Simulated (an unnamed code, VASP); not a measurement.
InSb: VASP beside the unnamed code

```
CELL_PARAMETERS angstrom
3.09102 0.00000 0.00000
0.00000 6.23383 0.00000
0.00000 0.00000 2.93621
ATOMIC_POSITIONS crystal
In 0.00000 0.00000 0.12457
Sb 0.00000 0.50000 0.12543
```

Change from the starting cell: strain +0.000 along x and y, -0.050 along z, atoms carried along.

Alike in both runs: task single point; functional PBE; k mesh 20 × 10 × 20; occupations gaussian, width 0.15 eV; no spin polarisation.

|  | VASP | unnamed code |
| --- | --- | --- |
| version | VASP 6.6.1 | unnamed code |
| potentials or method | VASP PAW PBE potentials, release 64 (In_d, Sb), cutoff 520 eV | scalar-relativistic, plane waves, PAW |
| valence electrons in the cell | 18 | 28 |

VASP gave:

```
gap on the k mesh at the Fermi level (eV)                     : none
pressure (GPa)                                                : 2.8
traceless stress, the component that is largest in VASP (GPa) : 4.29
```

Q: Which values does the unnamed code return?

A: gap on the k mesh at the Fermi level (eV): none; pressure (GPa): 2.8; traceless stress, the component that is largest in VASP (GPa): 4.27.

A gap of «none» marks a metal or a gap that the smearing closes. VASP's potentials hold 18 valence electrons a cell and the unnamed code's 28, so a difference there can come from the potentials and not from the codes.

Spin-orbit coupling is off throughout.

Run times:

|  | VASP | unnamed code |
| --- | --- | --- |
| wall time | not given | 39 s |
| run on | 1 core | 2 threads |
| processor | Intel Xeon 6975P-C (Granite Rapids) | Intel Xeon at 2.7 GHz |
| launch command | `mpirun -np 1 vasp_std > vasp.out` | `dft run input.yaml --threads 2 --pin off --max-ram 5120MiB --backend cpu --events-out ev --progress --plain --runs-dir out` |

Each time is that of a single run on a shared host, so it is rough. A run may also have computed things that aren't shown. The unnamed code was a development build.
